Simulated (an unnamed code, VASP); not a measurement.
# Two plane-wave programs on SnSe

```
CELL_PARAMETERS angstrom
11.57950 0.00000 0.00000
0.00000 4.12715 0.00000
0.00000 0.00000 4.56669
ATOMIC_POSITIONS crystal
Sn 0.11879 0.25000 0.11294
Sn 0.38121 0.75000 0.61294
Sn 0.61879 0.25000 0.38706
Sn 0.88121 0.75000 0.88706
Se 0.35315 0.25000 0.01199
Se 0.14685 0.75000 0.51199
Se 0.85315 0.25000 0.48801
Se 0.64685 0.75000 0.98801
```

Alike in both runs: task single point; functional PBE; k mesh 2 × 6 × 6; occupations fermi-dirac, width 0.02 eV; no spin polarisation.

```csv
,VASP,unnamed code
version,VASP 6.6.1,unnamed code
potentials or method,"VASP PAW PBE potentials, release 64 (Sn_d, Se)","plane waves, PAW"
plane-wave cutoff (eV),520,420
valence electrons in the cell,80,120
```

The unnamed code gave:

- pressure (GPa): 2.0
- traceless stress, the component that is largest in VASP (GPa): -0.23
- rms of the force components (eV/Å): 0.115

Question: Estimate VASP's values.

Answer: Pressure (GPa): 2.1; traceless stress, the component that is largest in VASP (GPa): -0.24; rms of the force components (eV/Å): 0.125.

Atom by atom the forces differ by 0.009 eV/Å (rms over components). VASP's potentials hold 80 valence electrons a cell and the unnamed code's 120, so a difference there can come from the potentials and not from the codes.

Time and hardware:

- unnamed code: 23 s of wall time on 2 threads of an AMD EPYC 7R13 (Zen 3), started by `dft run input.yaml --threads 2 --pin off --max-ram 20275MiB --backend cpu --events-out ev --progress --plain --runs-dir out`.

Each run was timed once on a host shared with other jobs, which can slow it. A run may also have computed things that aren't shown. The unnamed code was a development build. These times show the scale of the cost.
